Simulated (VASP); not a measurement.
# Si (P6/mmm) in VASP: notebook, part 2 of 2

VASP 6.6.1.

### Step 4. Single point, LDA (the distance across one plane changed)

The input, INCAR:

```
ALGO = Normal ; EDIFF = 1E-6
ENCUT = 520 ; ISIF = 2
ISMEAR = 0 ; LASPH = True
LCHARG = True ; LELF = True
LREAL = False ; LVHAR = True
LWAVE = False ; NBANDS = 16
NELM = 60 ; PREC = Accurate
SIGMA = 0.15
```

The input, KPOINTS:

```
k-points
0
Gamma
  26 26 6
```

The input, POSCAR:

```
Si
1.0
   -2.6084914272      0.0000000000      0.0000000000
   -1.3042457136     -2.2590198415      0.0000000000
    0.0000000000      0.0000000000     10.1330448238
Si
4
Direct
    0.0000000000      0.0000000000      0.8534122143
    0.0000000000      0.0000000000      0.1219160306
    0.0000000000      0.0000000000      0.3657480918
    0.0000000000      0.0000000000      0.6095801531
```

Potentials or basis: VASP PAW LDA potentials, release 64 (Si).

Run with:

```console
$ cat potpaw_LDA.64/Si/POTCAR > POTCAR
$ mpirun -np 1 vasp_std > vasp.out
```

OUTCAR:

```text
EDIFF = 1E-6
   ENCUT = 520
   ISIF = 2
   ISMEAR = 0
   LASPH = True
   LREAL = False
   NELM = 60
   PREC = Accurate

 ion  position               nearest neighbor table
   1  0.000  0.000  0.853-   4 2.47   2 2.72
   2  0.000  0.000  0.122-   3 2.47   1 2.72
   3  0.000  0.000  0.366-   2 2.47   4 2.47
   4  0.000  0.000  0.610-   1 2.47   3 2.47

  LATTYP: Found a hexagonal cell.
 ALAT       =     2.6084914272
 C/A-ratio  =     3.8846379628

  Lattice vectors:

 A1 = (   1.3042457136,   2.2590198415,   0.0000000000)
 A2 = (  -2.6084914272,   0.0000000000,   0.0000000000)
 A3 = (   0.0000000000,   0.0000000000,  10.1330448238)

Analysis of symmetry for initial positions (statically):
=====================================================================
 Subroutine PRICEL returns:
 Original cell was already a primitive cell.

 Routine SETGRP: Setting up the symmetry group for a
 hexagonal supercell.

 Subroutine GETGRP returns: Found 24 space group operations
 (whereof 12 operations were pure point group operations)
 out of a pool of 24 trial point group operations.

The static configuration has the point symmetry C_6v.
 The point group associated with its full space group is D_6h.

Analysis of symmetry for dynamics (positions and initial velocities):
=====================================================================
 Subroutine PRICEL returns:
 Original cell was already a primitive cell.

 Routine SETGRP: Setting up the symmetry group for a
 hexagonal supercell.

 Subroutine GETGRP returns: Found 24 space group operations
 (whereof 12 operations were pure point group operations)
 out of a pool of 24 trial point group operations.

[... 115 lines left out ...]
   PSTRESS=    0.0 pullay stress
   NELECT =      16.0000    total number of electrons
   NUPDOWN=      -1.0000    fix difference up-down
   EMIN   =  10.00;   EMAX   =-10.00  energy-range for DOS
   EFERMI =   0.00;   METHOD = LEGACY
   ISMEAR =     0;   SIGMA  =   0.15  broadening in eV -4-tet -1-fermi 0-gaus
   EFERMI_NEDOS =   21; number of points for ismear=-14 and -15
   IALGO  =     38    algorithm
   IMIX   =      4    mixing-type and parameters
     AMIX     =   0.40;   BMIX     =  1.00
     AMIX_MAG =   1.60;   BMIX_MAG =  1.00
  volume/ion in A,a.u.               =      14.93       100.74
  Fermi-wavevector in a.u.,A,eV,Ry     =   1.055435  1.994484 15.156129  1.113944
  Thomas-Fermi vector in A             =   2.190634
   LORBIT       =      0    0 simple, 1 ext, 2 COOP (PROOUT), +10 PAW based schemes
   GGA     = CA    functional components
   LHFCALC =     F    Hartree Fock is set to
   AEXX    =    0.0000 exact exchange contribution
   IVDW    =     0    specifies the selected vdW correction
   LEPSILON=     F    determine dielectric tensor
   LRPA    =     F    only Hartree local field effects (RPA)
 non-spin polarized calculation
 Gauss-broadening in eV      SIGMA  =   0.15
  energy-cutoff  :      520.00
  volume of cell :       59.71
 maximum number of plane-waves:      1641
   NGX =  9   NGY =  9   NGZ = 37

 number of electron      16.0000000 magnetization

 Free energy of the ion-electron system (eV)
  ---------------------------------------------------
  ext. energy  EPLUGINS =         0.00000000
  ---------------------------------------------------
  free energy    TOTEN  =       -22.84632132 eV

  energy without entropy =      -22.82666958  energy(sigma->0) =      -22.83649545

 E-fermi :   9.4031     XC(G=0): -11.0721

 val. band max:        9.4027984314   @ k =   0.5000   0.2308   0.0000
 cond. band min:       9.4045014807   @ k =   0.3462   0.1154   0.1667
 fundamental gap:      0.0017030493
 Fermi energy:         9.4030940625

 k-point     1 :       0.0000    0.0000    0.0000
  band No.  band energies     occupation
      1      -4.5892      2.00000
      2      -3.3730      2.00000
      3      -2.9804      2.00000
      4      -0.1087      2.00000
      5       2.3477      2.00000
      6       7.7200      2.00000
[... 433 lines left out ...]
      3       1.5715      2.00000
      4       4.3931      2.00000
      5       5.2578      2.00000
      6       6.3230      2.00000
[... 8 lines left out ...]
     15      15.7530      0.00000
     16      17.1831      0.00000

 [... further k-points ...]
[... 5 lines left out ...]
  --------------------------------------------------------------------------------------
  -------------------------------------------------------------------------------------
  Total        0.1184615      0.1184615     -2.4452478      0.0000000      0.0000000      0.0000000
  in kB        3.1786172      3.1786172    -65.6121151      0.0000000      0.0000000      0.0000000
  external PRESSURE =     -19.7516269 kB  Pullay stress =       0.0000000 kB

 VOLUME and BASIS-vectors are now :
 -----------------------------------------------------------------------------
  energy-cutoff  :      520.00
  volume of cell :       59.71
      direct lattice vectors                 reciprocal lattice vectors
    -2.608491427  0.000000000  0.000000000    -0.383363345  0.221334931  0.000000000
    -1.304245714 -2.259019841  0.000000000     0.000000000 -0.442669861  0.000000000
     0.000000000  0.000000000 10.133044824     0.000000000  0.000000000  0.098687020

 POSITION                                       TOTAL-FORCE (eV/Angst)
 -----------------------------------------------------------------------------------
      0.00000      0.00000      8.64766         0.000000     -0.000000      0.543813
      0.00000      0.00000      1.23538         0.000000      0.000000     -0.543813
      0.00000      0.00000      3.70614        -0.000000      0.000000     -0.061514
      0.00000      0.00000      6.17690        -0.000000      0.000000      0.061514
 -----------------------------------------------------------------------------------
    total drift:                               -0.000000     -0.000000      0.000005

  FREE ENERGIE OF THE ION-ELECTRON SYSTEM (eV)
  ---------------------------------------------------
  free  energy   TOTEN  =       -22.8463213243 eV

  energy  without entropy=      -22.8266695761  energy(sigma->0) =      -22.83649545
```

OSZICAR:

```text
N       E                     dE             d eps       ncg     rms          rms(c)
DAV:   1     0.179453360397E+02    0.17945E+02   -0.61331E+03  8960   0.843E+02
DAV:   2    -0.215992023197E+02   -0.39545E+02   -0.36885E+02 12264   0.119E+02
DAV:   3    -0.229116814176E+02   -0.13125E+01   -0.12992E+01 11848   0.195E+01
DAV:   4    -0.229201640280E+02   -0.84826E-02   -0.84801E-02 11248   0.210E+00
DAV:   5    -0.229202332221E+02   -0.69194E-04   -0.69193E-04 11976   0.165E-01    0.608E+00
DAV:   6    -0.228701448200E+02    0.50088E-01   -0.10305E-01 10992   0.163E+00    0.355E+00
DAV:   7    -0.228570647485E+02    0.13080E-01   -0.10629E-01 10816   0.172E+00    0.796E-01
DAV:   8    -0.228463168560E+02    0.10748E-01   -0.41949E-02 11120   0.113E+00    0.204E-01
DAV:   9    -0.228463883794E+02   -0.71523E-04   -0.29417E-03 10000   0.314E-01    0.225E-01
DAV:  10    -0.228463812841E+02    0.70952E-05   -0.10498E-04 12752   0.581E-02    0.188E-01
DAV:  11    -0.228463247656E+02    0.56519E-04   -0.37332E-05 10552   0.339E-02    0.695E-02
DAV:  12    -0.228463213672E+02    0.33983E-05   -0.10245E-05 11648   0.190E-02    0.281E-02
DAV:  13    -0.228463213243E+02    0.42949E-07   -0.13155E-06  8000   0.635E-03
   1 F= -.22846321E+02 E0= -.22836495E+02  d E =-.196517E-01
```

Wall time 2.7 min (1 thread of AMD EPYC 9R14 (Zen 4), shared host); peak memory 0.26 GiB.

What came out:

```
Free energy            : -22.8463 eV
Pressure               : -2.0 GPa
Largest force          : 0.544 eV/Å
Band gap on the k mesh : zero (bands 8 and 9 overlap by 9.45 eV)
```

Forces on the atoms (eV/Å):
```
Si   0.000  0.000  0.544
Si   0.000  0.000 -0.544
Si   0.000  0.000 -0.062
Si   0.000  0.000  0.062
```

Levels at points of the mesh, in eV from the Fermi level:
| k point | band 4 | band 5 | band 6 | band 7 | band 8 | band 9 | band 10 | band 11 | band 12 | band 13 |
| --- | --- | --- | --- | --- | --- | --- | --- | --- | --- | --- |
| (0.00, 0.00, 0.00) | -9.51 | -7.06 | -1.68 | -1.31 | 6.92 | 7.18 | 10.58 | 10.58 | 11.49 | 11.49 |
| (0.50, 0.00, 0.00) | -5.74 | -5.58 | -5.25 | -3.14 | -2.17 | -1.82 | 1.61 | 3.66 | 4.12 | 5.36 |
| (0.00, 0.00, 0.50) | -10.75 | -5.16 | -4.82 | 2.38 | 2.80 | 10.71 | 10.71 | 11.01 | 11.01 | 11.15 |
| (0.50, 0.00, 0.50) | -6.20 | -4.52 | -4.23 | -4.03 | -3.90 | 0.56 | 1.04 | 3.07 | 3.32 | 5.52 |

Caveat: the cell differs from its parent crystal (the distance across one plane changed); the stress differs along the axes, from -7 to 0 GPa.

### Step 5. Single point, LDA (the distance across one plane changed)

The input, INCAR:

```
PREC = Accurate ; ENCUT = 520
EDIFF = 1E-7 ; ISMEAR = 0
SIGMA = 0.15 ; LREAL = F
LASPH = T ; NELM = 80
ALGO = Normal ; ISIF = 2
LWAVE = F ; LCHARG = T
GGA = CA ; LELF = T
LVHAR = T ; NBANDS = 16
```

The input, KPOINTS:

```
regular mesh
0
Gamma
  26 26 6
```

The input, POSCAR:

```
Si
1.0
   -2.6084914272      0.0000000000      0.0000000000
   -1.3042457136     -2.2590198415      0.0000000000
    0.0000000000      0.0000000000     10.3830448238
Si
4
Direct
    0.0000000000      0.0000000000      0.8328639978
    0.0000000000      0.0000000000      0.1189805711
    0.0000000000      0.0000000000      0.3569417133
    0.0000000000      0.0000000000      0.5949028555
```

Potentials or basis: VASP PAW LDA potentials, release 64 (Si).

Run with:

```console
$ cat potpaw_LDA.64/Si/POTCAR > POTCAR
$ mpirun -np 1 vasp_std > vasp.out
```

OUTCAR:

```text
PREC = Accurate
   ENCUT = 520
   EDIFF = 1E-7
   ISMEAR = 0
   LREAL = F
   LASPH = T
   NELM = 80
   ISIF = 2
   GGA = CA

 ion  position               nearest neighbor table
   1  0.000  0.000  0.833-   4 2.47   2 2.97
   2  0.000  0.000  0.119-   3 2.47   1 2.97
   3  0.000  0.000  0.357-   2 2.47   4 2.47
   4  0.000  0.000  0.595-   3 2.47   1 2.47

  LATTYP: Found a hexagonal cell.
 ALAT       =     2.6084914272
 C/A-ratio  =     3.9804787992
[... 637 lines left out ...]
      5       4.9933      2.00000
      6       5.9439      2.00000
[... 8 lines left out ...]
     15      15.6112      0.00000
     16      16.7251      0.00000

 [... further k-points ...]
[... 5 lines left out ...]
  --------------------------------------------------------------------------------------
  -------------------------------------------------------------------------------------
  Total       -0.1297015     -0.1297015     -2.8028478      0.0000000     -0.0000000     -0.0000000
  in kB       -3.3964212     -3.3964212    -73.3965944      0.0000000     -0.0000000     -0.0000000
  external PRESSURE =     -26.7298123 kB  Pullay stress =       0.0000000 kB

 VOLUME and BASIS-vectors are now :
 -----------------------------------------------------------------------------
  energy-cutoff  :      520.00
  volume of cell :       61.18
      direct lattice vectors                 reciprocal lattice vectors
    -2.608491427  0.000000000  0.000000000    -0.383363345  0.221334931  0.000000000
    -1.304245714 -2.259019841  0.000000000     0.000000000 -0.442669861  0.000000000
     0.000000000  0.000000000 10.383044824     0.000000000  0.000000000  0.096310862

 POSITION                                       TOTAL-FORCE (eV/Angst)
 -----------------------------------------------------------------------------------
      0.00000      0.00000      8.64766        -0.000000      0.000000      0.587203
      0.00000      0.00000      1.23538         0.000000     -0.000000     -0.587203
      0.00000      0.00000      3.70614        -0.000000      0.000000     -0.075159
      0.00000      0.00000      6.17690         0.000000     -0.000000      0.075159
 -----------------------------------------------------------------------------------
    total drift:                                0.000000      0.000000      0.000001

  FREE ENERGIE OF THE ION-ELECTRON SYSTEM (eV)
  ---------------------------------------------------
  free  energy   TOTEN  =       -22.6705083445 eV

  energy  without entropy=      -22.6509667651  energy(sigma->0) =      -22.66073755
```

OSZICAR:

```text
N       E                     dE             d eps       ncg     rms          rms(c)
DAV:   1     0.189803943384E+02    0.18980E+02   -0.61334E+03  8960   0.842E+02
DAV:   2    -0.213750594797E+02   -0.40355E+02   -0.37608E+02 12168   0.120E+02
DAV:   3    -0.227745432682E+02   -0.13995E+01   -0.13868E+01 12120   0.200E+01
DAV:   4    -0.227848131786E+02   -0.10270E-01   -0.10267E-01 11120   0.225E+00
DAV:   5    -0.227849112269E+02   -0.98048E-04   -0.98045E-04 12400   0.195E-01    0.602E+00
DAV:   6    -0.227008613736E+02    0.84050E-01   -0.27574E-01 10728   0.258E+00    0.352E+00
DAV:   7    -0.226854734876E+02    0.15388E-01   -0.15906E-01 10912   0.216E+00    0.140E+00
DAV:   8    -0.226705946258E+02    0.14879E-01   -0.50884E-02 11192   0.125E+00    0.187E-01
DAV:   9    -0.226705794730E+02    0.15153E-04   -0.48813E-03 10168   0.394E-01    0.232E-01
DAV:  10    -0.226705640312E+02    0.15442E-04   -0.22297E-04 12768   0.835E-02    0.178E-01
DAV:  11    -0.226705121271E+02    0.51904E-04   -0.33879E-05 11032   0.323E-02    0.633E-02
DAV:  12    -0.226705083940E+02    0.37331E-05   -0.11691E-05 12056   0.188E-02    0.217E-02
DAV:  13    -0.226705083445E+02    0.49540E-07   -0.89720E-07 10880   0.513E-03
   1 F= -.22670508E+02 E0= -.22660738E+02  d E =-.195416E-01
```

stdout:

```text
POSCAR found type information on POSCAR Si
 POSCAR found :  1 types and       4 ions
 scaLAPACK will be used
 LDA part: xc-table for (Slater(with rela. corr.)+CA(PZ))
 , standard interpolation
 POSCAR, INCAR and KPOINTS ok, starting setup
 FFT: planning ... GRIDC
 FFT: planning ... GRID_SOFT
 FFT: planning ... GRID
 WAVECAR not read
 entering main loop
```

Wall time 2.8 min (1 thread of AMD EPYC 9R14 (Zen 4), shared host); peak memory 0.26 GiB.

Results:

```
Free energy            : -22.6705 eV
Pressure               : -2.7 GPa
Largest force          : 0.587 eV/Å
Band gap on the k mesh : zero (bands 8 and 9 overlap by 8.60 eV)
```

Forces in eV/Å, atoms in the order of the input:
```
Si   0.000  0.000  0.587
Si   0.000  0.000 -0.587
Si   0.000  0.000 -0.075
Si   0.000  0.000  0.075
```

Levels at points of the mesh, in eV from the Fermi level:
```tsv
k point	band 5	band 6	band 7	band 8	band 9	band 10	band 11	band 12
(0.00, 0.00, 0.00)	-6.86	-2.07	-1.34	6.20	6.85	10.64	10.64	11.45
(0.50, 0.00, 0.00)	-5.43	-5.04	-3.24	-2.36	-1.55	1.76	3.31	4.18
(0.00, 0.00, 0.50)	-5.36	-4.67	1.83	2.59	10.38	10.71	10.71	11.18
(0.50, 0.00, 0.50)	-4.62	-4.36	-3.77	-3.70	0.28	1.19	2.94	3.46
```

Caveat: the cell differs from its parent crystal (the distance across one plane changed); the stress differs along the axes, from -7 to -0 GPa.

### Step 6. Single point, LDA (the distance across one plane changed)

The input, INCAR:

```
SYSTEM = Si
PREC = Accurate
ENCUT = 520
EDIFF = 1E-6
ISMEAR = 0
SIGMA = 0.15
LREAL = .False.
LASPH = .True.
NELM = 100
ALGO = Normal
ISIF = 2
LWAVE = .False.
LCHARG = .True.
GGA = CA
LELF = .True.
LVHAR = .True.
NBANDS = 16
```

The input, KPOINTS:

```
regular mesh
0
Gamma
  26 26 6
  0 0 0
```

The input, POSCAR:

```
Si
1.0
   -2.6084914272      0.0000000000      0.0000000000
   -1.3042457136     -2.2590198415      0.0000000000
    0.0000000000      0.0000000000     10.6330448238
Si
4
Direct
    0.0000000000      0.0000000000      0.8132820245
    0.0000000000      0.0000000000      0.1161831464
    0.0000000000      0.0000000000      0.3485494391
    0.0000000000      0.0000000000      0.5809157318
```

Potentials or basis: VASP PAW LDA potentials, release 64 (Si).

Run with:

```console
$ cat potpaw_LDA.64/Si/POTCAR > POTCAR
$ mpirun -np 1 vasp_std > vasp.out
```

Run time: 2.8 min. Hardware: 1 thread of AMD EPYC 9R14 (Zen 4), shared host; peak memory 0.26 GiB.

The run converged. Its results:

```
Free energy            : -22.5064 eV
Pressure               : -2.8 GPa
Largest force          : 0.468 eV/Å
Band gap on the k mesh : zero (bands 8 and 9 overlap by 8.03 eV)
```

Forces on the atoms (eV/Å):
```
Si   0.000  0.000  0.468
Si   0.000  0.000 -0.468
Si   0.000  0.000 -0.059
Si   0.000  0.000  0.059
```

Stress tensor (GPa, compression positive):
```
-0.76  0.00  0.00
 0.00 -0.76  0.00
 0.00  0.00 -6.94
```

Levels at points of the mesh, in eV from the Fermi level:
```csv
k point,band 6,band 7,band 8,band 9,band 10,band 11
"(0.00, 0.00, 0.00)",-2.39,-1.34,5.61,6.49,10.67,10.67
"(0.50, 0.00, 0.00)",-4.90,-3.31,-2.51,-1.30,1.89,3.03
"(0.00, 0.00, 0.50)",-4.51,1.38,2.40,9.75,10.71,10.71
"(0.50, 0.00, 0.50)",-4.45,-3.67,-3.44,0.05,1.36,2.82
```

Caveat: the cell differs from its parent crystal (the distance across one plane changed); the stress differs along the axes, from -7 to -1 GPa.

### Step 7. Summary

| cell | gap on the mesh (eV) | pressure (GPa) | largest force (eV/Å) |
| --- | --- | --- | --- |
| a = 2.608, b = 2.608, c = 9.583 Å, angles 90.0, 90.0, 60.0°, 4 atoms | none | 6.4 | 2.59 |
| a = 2.608, b = 2.608, c = 9.733 Å, angles 90.0, 90.0, 60.0°, 4 atoms | none | 2.5 | 0.89 |
| a = 2.608, b = 2.608, c = 10.133 Å, angles 90.0, 90.0, 60.0°, 4 atoms | none | -2.0 | 0.54 |
| a = 2.608, b = 2.608, c = 10.383 Å, angles 90.0, 90.0, 60.0°, 4 atoms | none | -2.7 | 0.59 |
| a = 2.608, b = 2.608, c = 10.633 Å, angles 90.0, 90.0, 60.0°, 4 atoms | none | -2.8 | 0.47 |

Alike in all rows: task single point; level LDA; potentials or basis VASP PAW LDA potentials, release 64 (Si); no spin polarisation; k mesh 26 × 26 × 6; cutoff (eV) 520; smearing gaussian 0.15 eV.

Caveats: the stress differs along the axes, from 2 to 15 GPa (at least some runs); forces of over 1 eV/Å act on the atoms, so gaps and moduli don't describe the material at rest (at least some runs); the stress differs along the axes, from -7 to 0 GPa (at least some runs); the stress differs along the axes, from -7 to -0 GPa (at least some runs); the stress differs along the axes, from -7 to -1 GPa (at least some runs).

Total energies depend on the potentials used, so only differences within one code and one set of settings carry meaning.
